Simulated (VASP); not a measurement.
# Li2O (Fm-3m) in VASP: a series of runs, part 2 of 2

VASP 6.6.1. The steps go on from the part before.

## Step 3: Relaxation of volume and atoms at fixed shape, r2SCAN

This run uses another cell than the first one, of 8.16 Å³/atom.

File POSCAR:

```
Li2O
1.0
    0.0000000000      2.3050000000      2.3050000000
    2.3050000000      0.0000000000      2.3050000000
    2.3050000000      2.3050000000      0.0000000000
Li O
2 1
Direct
    0.2500000000      0.2500000000      0.2500000000
    0.7500000000      0.7500000000      0.7500000000
    0.0000000000      0.0000000000      0.0000000000
```

File INCAR.step1:

```
  ALGO = Normal
  EDIFF = 1E-5
  EDIFFG = -0.005
  ENCUT = 830
  GGA = PE
  GGA_COMPAT = F
  IBRION = 2
  ISIF = 3
  ISMEAR = 0
  LASPH = T
  LCHARG = F
  LREAL = F
  LWAVE = T
  NELM = 120
  NELMIN = 4
  NSW = 100
  PREC = Accurate
  SIGMA = 0.01
```

File INCAR.step2:

```
  ALGO = Normal
  EDIFF = 1E-7
  EDIFFG = -0.03
  ENCUT = 830
  GGA_COMPAT = F
  IBRION = 2
  ISIF = 8
  ISMEAR = 0
  ISTART = 1
  LASPH = T
  LCHARG = F
  LMIXTAU = T
  LREAL = F
  LWAVE = F
  METAGGA = R2SCAN
  NELM = 120
  NELMIN = 4
  NSW = 80
  PREC = Accurate
  SIGMA = 0.01
```

File KPOINTS:

```
k-points
0
Gamma
  8 8 8
```

Potentials or basis: VASP PAW PBE potentials, release 64 (Li_sv, O).

Command:

```sh
cat potpaw_PBE.64/Li_sv/POTCAR potpaw_PBE.64/O/POTCAR > POTCAR
cp INCAR.step1 INCAR
mpirun -np 1 vasp_std > vasp.out
cp INCAR.step2 INCAR
mpirun -np 1 vasp_std > vasp.out
```

OUTCAR:

```text
EDIFF = 1E-7
   EDIFFG = -0.03
   ENCUT = 830
   IBRION = 2
   ISIF = 8
   ISMEAR = 0
   ISTART = 1
   LASPH = T
   LREAL = F
   METAGGA = R2SCAN
   NELM = 120
   NELMIN = 4
   NSW = 80
   PREC = Accurate

 ion  position               nearest neighbor table
   1  0.250  0.250  0.250-   3 2.00   3 2.00   3 2.00   3 2.00   2 2.31   2 2.31   2 2.31   2 2.31
                             2 2.31   2 2.31
   2  0.750  0.750  0.750-   3 2.00   3 2.00   3 2.00   3 2.00   1 2.31   1 2.31   1 2.31   1 2.31
                             1 2.31   1 2.31
   3  0.000  0.000  0.000-   1 2.00   2 2.00   2 2.00   2 2.00   2 2.00   1 2.00   1 2.00   1 2.00

  LATTYP: Found a face centered cubic cell.
 ALAT       =     4.6100000000

  Lattice vectors:

 A1 = (   0.0000000000,   2.3050000000,   2.3050000000)
 A2 = (   2.3050000000,   0.0000000000,   2.3050000000)
 A3 = (   2.3050000000,   2.3050000000,   0.0000000000)

Analysis of symmetry for initial positions (statically):
=====================================================================
 Subroutine PRICEL returns:
 Original cell was already a primitive cell.

 Routine SETGRP: Setting up the symmetry group for a
 face centered cubic supercell.

 Subroutine GETGRP returns: Found 48 space group operations
 (whereof 48 operations were pure point group operations)
 out of a pool of 48 trial point group operations.

The static configuration has the point symmetry O_h .

Analysis of symmetry for dynamics (positions and initial velocities):
=====================================================================
 Subroutine PRICEL returns:
 Original cell was already a primitive cell.

 Routine SETGRP: Setting up the symmetry group for a
 face centered cubic supercell.

 Subroutine GETGRP returns: Found 48 space group operations
 (whereof 48 operations were pure point group operations)
 out of a pool of 48 trial point group operations.

The dynamic configuration has the point symmetry O_h .

 Subroutine INISYM returns: Found 48 space group operations
 (whereof 48 operations are pure point group operations),
 and found     1 'primitive' translations

----------------------------------------------------------------------------------------

                                     Primitive cell

  volume of cell :      24.4930

  direct lattice vectors                    reciprocal lattice vectors
     0.000000000  2.305000000  2.305000000    -0.216919740  0.216919740  0.216919740
     2.305000000  0.000000000  2.305000000     0.216919740 -0.216919740  0.216919740
     2.305000000  2.305000000  0.000000000     0.216919740  0.216919740 -0.216919740

  length of vectors
     3.259762261  3.259762261  3.259762261     0.375716010  0.375716010  0.375716010

  position of ions in fractional coordinates (direct lattice)
     0.250000000  0.250000000  0.250000000
     0.750000000  0.750000000  0.750000000
     0.000000000  0.000000000  0.000000000

  ion indices of the primitive-cell ions
   primitive index   ion index
                 1           1
                 2           2
                 3           3
[... 58 lines left out ...]
   dimension x,y,z NGXF=    64 NGYF=   64 NGZF=   64
   ions per type =               2   1
   NGX,Y,Z   is equivalent  to a cutoff of  16.32, 16.32, 16.32 a.u.
   NGXF,Y,Z  is equivalent  to a cutoff of  32.64, 32.64, 32.64 a.u.
 SYSTEM =  unknown system
   PREC   = accura    normal or accurate (medium, high low for compatibility)
   ISTART =      1    job   : 0-new  1-cont  2-samecut
   ICHARG =      0    charge: 1-file 2-atom 10-const
   ISPIN  =      1    spin polarized calculation?
   LNONCOLLINEAR =      F non collinear calculations
   LSORBIT =      F    spin-orbit coupling
   LASPH  =      T    aspherical Exc in radial PAW
   ENCUT  =  830.0 eV  61.00 Ry    7.81 a.u.   7.66  7.66  7.66*2*pi/ulx,y,z
   NELM   =    120;   NELMIN=  4; NELMDL=  0     # of ELM steps
   EDIFF  = 0.1E-06   stopping-criterion for ELM
   LREAL  =      F    real-space projection
   EDIFFG = -.3E-01   stopping-criterion for IOM
   NSW    =     80    number of steps for IOM
   IBRION =      2    ionic relax: 0-MD 1-quasi-New 2-CG
   NFREE  =      1    steps in history (QN), initial steepest desc. (CG)
   ISIF   =      8    stress and relaxation
   ISYM   =      2    0-nonsym 1-usesym 2-fastsym
   POTIM  = 0.5000    time-step for ionic-motion
   TEBEG  =    0.0;   TEEND  =   0.0 temperature during run
   PSTRESS=    0.0 pullay stress
   NELECT =      12.0000    total number of electrons
   NUPDOWN=      -1.0000    fix difference up-down
   EMIN   =  10.00;   EMAX   =-10.00  energy-range for DOS
   EFERMI =   0.00;   METHOD = LEGACY
   ISMEAR =     0;   SIGMA  =   0.01  broadening in eV -4-tet -1-fermi 0-gaus
   EFERMI_NEDOS =   21; number of points for ismear=-14 and -15
   IALGO  =     38    algorithm
   IMIX   =      4    mixing-type and parameters
     AMIX     =   0.40;   BMIX     =  1.00
     AMIX_MAG =   1.60;   BMIX_MAG =  1.00
  volume/ion in A,a.u.               =       8.16        55.10
  Fermi-wavevector in a.u.,A,eV,Ry     =   1.290588  2.438858 22.662103  1.665618
  Thomas-Fermi vector in A             =   2.422410
   LORBIT       =      0    0 simple, 1 ext, 2 COOP (PROOUT), +10 PAW based schemes
   METAGGA = R2SCAN    functional components
   LHFCALC =     F    Hartree Fock is set to
   AEXX    =    0.0000 exact exchange contribution
   IVDW    =     0    specifies the selected vdW correction
   LEPSILON=     F    determine dielectric tensor
   LRPA    =     F    only Hartree local field effects (RPA)
 conjugate gradient relaxation of ions
 non-spin polarized calculation
 Gauss-broadening in eV      SIGMA  =   0.01
  energy-cutoff  :      830.00
  volume of cell :       24.49
 maximum number of plane-waves:      1363
   NGX = 15   NGY = 15   NGZ = 15

--------------------------------------- Ionic step        1  -------------------------------------------

 number of electron      12.0000000 magnetization

 Free energy of the ion-electron system (eV)
  ---------------------------------------------------
  ext. energy  EPLUGINS =         0.00000000
  ---------------------------------------------------
  free energy    TOTEN  =       -16.83944550 eV

  energy without entropy =      -16.83944550  energy(sigma->0) =      -16.83944550

------------------------ aborting loop because EDIFF is reached ----------------------------------------

  FORCE on cell =-STRESS in cart. coord.  units (eV):
  Direction    XX          YY          ZZ          XY          YZ          ZX
  --------------------------------------------------------------------------------------
  -------------------------------------------------------------------------------------
  Total       -0.3123133     -0.3123133     -0.3123133     -0.0000000      0.0000000     -0.0000000
  in kB      -20.4295286    -20.4295286    -20.4295286     -0.0000000      0.0000000     -0.0000000
  external PRESSURE =     -20.4295286 kB  Pullay stress =       0.0000000 kB
[... 61 lines left out ...]
--------------------------------------- Ionic step        3  -------------------------------------------

 number of electron      12.0000002 magnetization

 Free energy of the ion-electron system (eV)
  ---------------------------------------------------
  ext. energy  EPLUGINS =         0.00000000
  ---------------------------------------------------
  free energy    TOTEN  =       -16.84233067 eV

  energy without entropy =      -16.84233067  energy(sigma->0) =      -16.84233067

 E-fermi :   1.2598     XC(G=0): -10.4037

 val. band max:        1.0896981380   @ k =   0.0000   0.0000   0.0000
 cond. band min:       6.8183302572   @ k =   0.5000   0.5000   0.0000
 fundamental gap:      5.7286321192
 Fermi energy:         1.2598125775

 k-point     1 :       0.0000    0.0000    0.0000
  band No.  band energies     occupation
      1     -43.1621      2.00000
      2     -42.8130      2.00000
      3     -15.3268      2.00000
      4       1.0897      2.00000
      5       1.0897      2.00000
      6       1.0897      2.00000
      7       7.4273      0.00000
      8      14.3673      0.00000
      9      14.3673      0.00000
     10      14.3673      0.00000
[... 287 lines left out ...]
 k-point    24 :      -0.3750    0.2500    0.1250
  band No.  band energies     occupation
      1     -42.9700      2.00000
      2     -42.9692      2.00000
      3     -15.0967      2.00000
      4      -1.3875      2.00000
      5       0.0756      2.00000
      6       0.2628      2.00000
      7       9.9446      0.00000
      8      12.6466      0.00000
      9      15.4890      0.00000
     10      15.9548      0.00000

 [... further k-points ...]

------------------------ aborting loop because EDIFF is reached ----------------------------------------

  FORCE on cell =-STRESS in cart. coord.  units (eV):
  Direction    XX          YY          ZZ          XY          YZ          ZX
  --------------------------------------------------------------------------------------
  -------------------------------------------------------------------------------------
  Total        0.0051028      0.0051028      0.0051028      0.0000000      0.0000000     -0.0000000
  in kB        0.3415756      0.3415756      0.3415756      0.0000000      0.0000000     -0.0000000
  external PRESSURE =       0.3415756 kB  Pullay stress =       0.0000000 kB
[... 18 lines left out ...]
  FREE ENERGIE OF THE ION-ELECTRON SYSTEM (eV)
  ---------------------------------------------------
  free  energy   TOTEN  =       -16.8423306744 eV

  energy  without entropy=      -16.8423306744  energy(sigma->0) =      -16.84233067

 reached required accuracy - stopping structural energy minimisation
```

It took 2.3 min on 1 thread of Intel Xeon Platinum 8259CL at 2.50GHz (Skylake/Cascade Lake), shared host; peak memory 0.18 GiB.

Results:

```
Free energy                           : -16.8423 eV
Relaxed volume                        : 7.98 Å³/atom
Relaxed cell                          : a = 3.235 Å, b = 3.235 Å, c = 3.235 Å, α = 60.00°, β = 60.00°, γ = 60.00°
Space group after relaxing (to 0.1 Å) : Fm-3m (No. 225)
Energy gained by relaxing             : 1.0 meV/atom
Ionic steps                           : 3
Pressure after relaxing               : 0.0 GPa
Band gap on the k mesh                : 5.73 eV (least direct gap 6.34 eV)
```

The path:
```
step  energy change (eV)  largest force (eV/Å)  pressure (GPa)  volume (Å³)
   1              0.0000                0.0000           -2.04        24.49
   2             -0.0027                0.0000           -0.71        24.13
   3             -0.0029                0.0000            0.03        23.93
```

Final structure:
```xyz
3
Lattice="0.0000 2.2874 2.2874 2.2874 0.0000 2.2874 2.2874 2.2874 0.0000" Properties=species:S:1:pos:R:3 pbc="T T T"
Li    1.1437    1.1437    1.1437
Li    3.4310    3.4310    3.4310
O     0.0000    0.0000    0.0000
```

Levels at points of the mesh, in eV from the valence-band top:
| k point | band 3 | band 4 | band 5 | band 6 | band 7 | band 8 | band 9 | band 10 |
| --- | --- | --- | --- | --- | --- | --- | --- | --- |
| (0.00, 0.00, 0.00) | -16.42 | 0.00 | 0.00 | 0.00 | 6.34 | 13.28 | 13.28 | 13.28 |
| (0.50, 0.00, 0.00) | -16.21 | -2.79 | -0.46 | -0.46 | 10.28 | 11.18 | 13.22 | 13.22 |
| (0.50, 0.50, 0.00) | -16.17 | -1.58 | -1.43 | -1.43 | 5.73 | 15.04 | 15.04 | 16.44 |

Caveat: the PAW data sets were made with another functional, which shifts forces and pressure a little. r2SCAN opens gaps a little over a GGA but as a rule still falls short of measured ones.
